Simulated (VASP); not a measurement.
# CoPtO2 (Cm) in VASP: single point with PBEsol

Aim: the single point of CoPtO2 with PBEsol.

Everything below comes from runs of VASP 6.6.1. Logs are shortened: lines on timing, memory, paths and dates and some standing lists are left out, and cuts for length are marked.

## (1) The cell of the first run

It takes space group Cm (No. 8, monoclinic). Conventional cell: a = 4.867 Å, b = 2.810 Å, c = 6.118 Å, α = 90.00°, β = 105.38°, γ = 90.00°. Co (site symmetry m) has 6 O at 1.76 to 1.96 Å within 2.3 Å. Pt (site symmetry m) has 2 O at 1.99 Å within 2.6 Å. O (site symmetry m) has 3 Co at 1.76 to 1.96 Å and 1 Pt at 1.99 Å within 2.3 Å. Within 2.5 Å of O (site symmetry m) lie 3 Co at 1.89 Å and 1 Pt at 1.99 Å and 2 O at 2.47 Å.

## (2) Single point, PBEsol (atom 3 (O) moved by (-0.150, +0.000) A along y and z)

The input, INCAR:

```
ALGO = Normal
EDIFF = 1E-6
ENCUT = 600
GGA = PS
GGA_COMPAT = F
ISIF = 2
ISMEAR = 0
LASPH = T
LCHARG = T
LELF = T
LREAL = F
LVHAR = T
LWAVE = F
NBANDS = 24
NELM = 120
PREC = Accurate
SIGMA = 0.15
```

The input, KPOINTS:

```
k-points
0
Gamma
  18 18 18
```

The input, POSCAR:

```
CoPtO2
1.0
    1.4050915613      0.8112299911      5.8988731690
   -1.4050915613      0.8112299911      5.8988731690
    0.0000000000     -1.6224599823      5.8988731690
Co Pt O
1 1 2
Direct
    0.5000000000      0.5000000000      0.5000000000
    0.0000000000      0.0000000000      0.0000000000
    0.8569458696      0.8569458696      0.9493980728
    0.1122367293      0.1122367293      0.1122367293
```

Potentials or basis: VASP PAW PBE potentials, release 64 (Co, Pt, O).

Started as:

```
> cat potpaw_PBE.64/Co/POTCAR potpaw_PBE.64/Pt/POTCAR potpaw_PBE.64/O/POTCAR > POTCAR
> mpirun -np 1 vasp_std > vasp.out
```

OUTCAR:

```text
EDIFF = 1E-6
   ENCUT = 600
   GGA = PS
   ISIF = 2
   ISMEAR = 0
   LASPH = T
   LREAL = F
   NELM = 120
   PREC = Accurate

 ion  position               nearest neighbor table
   1  0.500  0.500  0.500-   3 1.76   4 1.89   4 1.89   4 1.89   3 1.96   3 1.96
   2  0.000  0.000  0.000-   4 1.99   3 1.99
   3  0.857  0.857  0.949-   1 1.76   1 1.96   1 1.96   2 1.99
   4  0.112  0.112  0.112-   1 1.89   1 1.89   1 1.89   2 1.99

  LATTYP: Found a trigonal (rhomboedric) cell.
 ALAT       =     6.1179311093
 COS(alpha) =     0.8945054359

  Lattice vectors:

 A1 = (   1.4050915613,   0.8112299911,   5.8988731690)
 A2 = (  -1.4050915613,   0.8112299911,   5.8988731690)
 A3 = (   0.0000000000,  -1.6224599823,   5.8988731690)

Analysis of symmetry for initial positions (statically):
=====================================================================
 Subroutine PRICEL returns:
 Original cell was already a primitive cell.

 Routine SETGRP: Setting up the symmetry group for a
 trigonal (rhombohedral) supercell.

 Subroutine GETGRP returns: Found  2 space group operations
 (whereof  2 operations were pure point group operations)
 out of a pool of 12 trial point group operations.

The static configuration has the point symmetry C_1h.

Analysis of symmetry for dynamics (positions and initial velocities):
=====================================================================
 Subroutine PRICEL returns:
 Original cell was already a primitive cell.

 Routine SETGRP: Setting up the symmetry group for a
 trigonal (rhombohedral) supercell.

 Subroutine GETGRP returns: Found  2 space group operations
 (whereof  2 operations were pure point group operations)
 out of a pool of 12 trial point group operations.

The dynamic configuration has the point symmetry C_1h.

 Subroutine INISYM returns: Found  2 space group operations
 (whereof  2 operations are pure point group operations),
 and found     1 'primitive' translations

----------------------------------------------------------------------------------------

                                     Primitive cell

  volume of cell :      40.3431

  direct lattice vectors                    reciprocal lattice vectors
     1.405091561  0.811229991  5.898873169     0.355848696  0.205449340  0.056507968
    -1.405091561  0.811229991  5.898873169    -0.355848696  0.205449340  0.056507968
     0.000000000 -1.622459982  5.898873169     0.000000000 -0.410898681  0.056507967

  length of vectors
     6.117931109  6.117931109  6.117931109     0.414766050  0.414766050  0.414766050

  position of ions in fractional coordinates (direct lattice)
     0.500000000  0.500000000  0.500000000
     0.000000000  0.000000000  0.000000000
     0.856945870  0.856945870  0.949398073
     0.112236729  0.112236729  0.112236729

  ion indices of the primitive-cell ions
   primitive index   ion index
                 1           1
                 2           2
                 3           3
                 4           4

----------------------------------------------------------------------------------------

 KPOINTS: k-points

Automatic generation of k-mesh.
 Grid dimensions read from file:
 generate k-points for:   18   18   18

 Generating k-lattice:

  Cartesian coordinates                     Fractional coordinates (reciprocal lattice)
     0.019769372  0.011413852  0.003139332     0.055555556  0.000000000 -0.000000000
    -0.019769372  0.011413852  0.003139332     0.000000000  0.055555556 -0.000000000
     0.000000000 -0.022827704  0.003139332     0.000000000  0.000000000  0.055555556

  Length of vectors
     0.023042558  0.023042558  0.023042558

  Shift w.r.t. Gamma in fractional coordinates (k-lattice)
     0.000000000  0.000000000  0.000000000

 Subroutine IBZKPT returns following result:
 ===========================================

 Found   1550 irreducible k-points:

 Following reciprocal coordinates:
            Coordinates               Weight
  0.000000  0.000000  0.000000      1.000000
  0.055556 -0.000000  0.000000      4.000000
  0.000000  0.000000  0.055556      2.000000
  0.111111 -0.000000  0.000000      4.000000
  0.000000  0.000000  0.111111      2.000000
  0.166667 -0.000000  0.000000      4.000000
[... 16 lines left out ...]
 -0.111111 -0.000000 -0.055556      4.000000
  0.055556  0.000000  0.111111      4.000000
 [... further k-points ...]
   k-points           NKPTS =   1550   k-points in BZ     NKDIM =   1550   number of bands    NBANDS=     24
   number of dos      NEDOS =    301   number of ions     NIONS =      4
   total plane-waves  NPLWV = 125000
   dimension x,y,z NGX =    50 NGY =   50 NGZ =   50
   dimension x,y,z NGXF=   100 NGYF=  100 NGZF=  100
   ions per type =               1   1   2
   NGX,Y,Z   is equivalent  to a cutoff of  13.59, 13.59, 13.59 a.u.
   NGXF,Y,Z  is equivalent  to a cutoff of  27.17, 27.17, 27.17 a.u.
 SYSTEM =  unknown system
   PREC   = accura    normal or accurate (medium, high low for compatibility)
   ISTART =      0    job   : 0-new  1-cont  2-samecut
   ICHARG =      2    charge: 1-file 2-atom 10-const
   ISPIN  =      1    spin polarized calculation?
   LNONCOLLINEAR =      F non collinear calculations
   LSORBIT =      F    spin-orbit coupling
   LASPH  =      T    aspherical Exc in radial PAW
   ENCUT  =  600.0 eV  44.10 Ry    6.64 a.u.  12.22 12.22 12.22*2*pi/ulx,y,z
   NELM   =    120;   NELMIN=  2; NELMDL= -5     # of ELM steps
   EDIFF  = 0.1E-05   stopping-criterion for ELM
   LREAL  =      F    real-space projection
   EDIFFG = 0.1E-04   stopping-criterion for IOM
   NSW    =      0    number of steps for IOM
   IBRION =     -1    ionic relax: 0-MD 1-quasi-New 2-CG
   NFREE  =      0    steps in history (QN), initial steepest desc. (CG)
   ISIF   =      2    stress and relaxation
   ISYM   =      2    0-nonsym 1-usesym 2-fastsym
   POTIM  = 0.5000    time-step for ionic-motion
   TEBEG  =    0.0;   TEEND  =   0.0 temperature during run
   PSTRESS=    0.0 pullay stress
   NELECT =      31.0000    total number of electrons
   NUPDOWN=      -1.0000    fix difference up-down
   EMIN   =  10.00;   EMAX   =-10.00  energy-range for DOS
   EFERMI =   0.00;   METHOD = LEGACY
   ISMEAR =     0;   SIGMA  =   0.15  broadening in eV -4-tet -1-fermi 0-gaus
   EFERMI_NEDOS =   21; number of points for ismear=-14 and -15
   IALGO  =     38    algorithm
   IMIX   =      4    mixing-type and parameters
     AMIX     =   0.40;   BMIX     =  1.00
     AMIX_MAG =   1.60;   BMIX_MAG =  1.00
  volume/ion in A,a.u.               =      10.09        68.06
  Fermi-wavevector in a.u.,A,eV,Ry     =   1.499475  2.833596 30.591663  2.248424
  Thomas-Fermi vector in A             =   2.611100
   LORBIT       =      0    0 simple, 1 ext, 2 COOP (PROOUT), +10 PAW based schemes
   GGA     = PS    functional components
   LHFCALC =     F    Hartree Fock is set to
   AEXX    =    0.0000 exact exchange contribution
   IVDW    =     0    specifies the selected vdW correction
   LEPSILON=     F    determine dielectric tensor
   LRPA    =     F    only Hartree local field effects (RPA)
 non-spin polarized calculation
 Gauss-broadening in eV      SIGMA  =   0.15
  energy-cutoff  :      600.00
  volume of cell :       40.34
 maximum number of plane-waves:      1376
 NGX is ok and might be reduce to    50
   NGX = 25   NGY = 25   NGZ = 25

 number of electron      30.9999996 magnetization

 Free energy of the ion-electron system (eV)
  ---------------------------------------------------
  ext. energy  EPLUGINS =         0.00000000
  ---------------------------------------------------
  free energy    TOTEN  =       -28.53741848 eV

  energy without entropy =      -28.52987432  energy(sigma->0) =      -28.53364640

 E-fermi :   8.8529     XC(G=0): -13.0307

 val. band max:        8.7951820858   @ k =  -0.1111   0.2778   0.1111
 cond. band min:       8.9249558396   @ k =   0.0000   0.0000   0.5000
 fundamental gap:      0.1297737539
 Fermi energy:         8.8529051913

 k-point     1 :       0.0000    0.0000    0.0000
  band No.  band energies     occupation
      1     -12.9024      2.00000
      2     -10.8927      2.00000
      3      -1.0830      2.00000
      4       1.6110      2.00000
      5       2.0057      2.00000
      6       2.2570      2.00000
[... 16 lines left out ...]
     23      24.4566      0.00000
     24      25.9808      0.00000

 k-point     2 :       0.0556   -0.0000    0.0000
  band No.  band energies     occupation
      1     -12.8649      2.00000
      2     -10.8890      2.00000
      3      -1.0342      2.00000
      4       1.6966      2.00000
      5       1.9767      2.00000
      6       2.1820      2.00000
[... 16 lines left out ...]
     23      24.5469      0.00000
     24      25.6037      0.00000

 k-point     3 :       0.0000    0.0000    0.0556
  band No.  band energies     occupation
      1     -12.8645      2.00000
      2     -10.8897      2.00000
      3      -1.0356      2.00000
      4       1.6955      2.00000
      5       1.9131      2.00000
      6       2.2783      2.00000
[... 16 lines left out ...]
     23      24.5413      0.00000
     24      26.0170      0.00000
[... 514 lines left out ...]
 k-point    23 :      -0.1111   -0.0000   -0.0556
  band No.  band energies     occupation
      1     -12.7884      2.00000
      2     -10.8864      2.00000
      3      -0.9272      2.00000
      4       1.8418      2.00000
      5       1.9258      2.00000
      6       2.0622      2.00000
[... 16 lines left out ...]
     23      24.6295      0.00000
     24      24.8938      0.00000

 k-point    24 :       0.0556    0.0000    0.1111
  band No.  band energies     occupation
      1     -12.7876      2.00000
      2     -10.8882      2.00000
      3      -0.9319      2.00000
      4       1.7617      2.00000
      5       1.8788      2.00000
      6       2.2716      2.00000
[... 16 lines left out ...]
     23      24.6362      0.00000
     24      25.1987      0.00000

 [... further k-points ...]

------------------------ aborting loop because EDIFF is reached ----------------------------------------

  FORCE on cell =-STRESS in cart. coord.  units (eV):
  Direction    XX          YY          ZZ          XY          YZ          ZX
  --------------------------------------------------------------------------------------
  -------------------------------------------------------------------------------------
  Total       -0.7421633      1.4517417      0.7534764      0.0000000      1.8186399      0.0000000
  in kB      -29.4741403     57.6542085     29.9234270      0.0000000     72.2251339      0.0000000
  external PRESSURE =      19.3678317 kB  Pullay stress =       0.0000000 kB

 VOLUME and BASIS-vectors are now :
 -----------------------------------------------------------------------------
  energy-cutoff  :      600.00
  volume of cell :       40.34
      direct lattice vectors                 reciprocal lattice vectors
     1.405091561  0.811229991  5.898873169     0.355848696  0.205449340  0.056507968
    -1.405091561  0.811229991  5.898873169    -0.355848696  0.205449340  0.056507968
     0.000000000 -1.622459982  5.898873169     0.000000000 -0.410898681  0.056507967

 POSITION                                       TOTAL-FORCE (eV/Angst)
 -----------------------------------------------------------------------------------
      0.00000     -0.00000      8.84831         0.000000     -2.650757     -0.470320
      0.00000      0.00000      0.00000         0.000000     -0.737320      0.013827
      0.00000     -0.15000     15.71041         0.000000      2.987351      0.482690
      0.00000     -0.00000      1.98621         0.000000      0.400726     -0.026198
 -----------------------------------------------------------------------------------
    total drift:                               -0.000000     -0.000098      0.000018

  FREE ENERGIE OF THE ION-ELECTRON SYSTEM (eV)
  ---------------------------------------------------
  free  energy   TOTEN  =       -28.5374184810 eV

  energy  without entropy=      -28.5298743246  energy(sigma->0) =      -28.53364640
```

It took 1.5 h on 1 thread of Intel Xeon 6975P-C (Granite Rapids), shared host; peak memory 1.9 GiB.

What came out:

- Free energy: -28.5374 eV
- Pressure: 1.9 GPa
- Largest force: 3.026 eV/Å
- Band gap on the k mesh: zero (an odd number of electrons rules out a gap without spin polarisation)

Forces in eV/Å, atoms in the order of the input:
```
Co   0.000 -2.651 -0.470
Pt   0.000 -0.737  0.014
O    0.000  2.987  0.483
O    0.000  0.401 -0.026
```

Caveat: the cell differs from its parent crystal (atom 3 (O) moved by (-0.150, +0.000) A along y and z); the stress differs along the axes, from -3 to 6 GPa; the PAW data sets were made with another functional, which shifts forces and pressure a little; spin-orbit coupling is left out, which moves the levels of the heavy elements; an odd number of electrons without spin polarisation forces a metal; a magnetic or distorted state may lie lower; the run has no spin polarisation; semilocal functionals often make such compounds metallic where correlation or magnetic order opens a gap, which also shifts bond lengths. Spin polarisation is off, so any magnetic state and its effect on volume and gap are missing.

The gap in the log of VASP goes by the Fermi energy; the results here count the filled bands.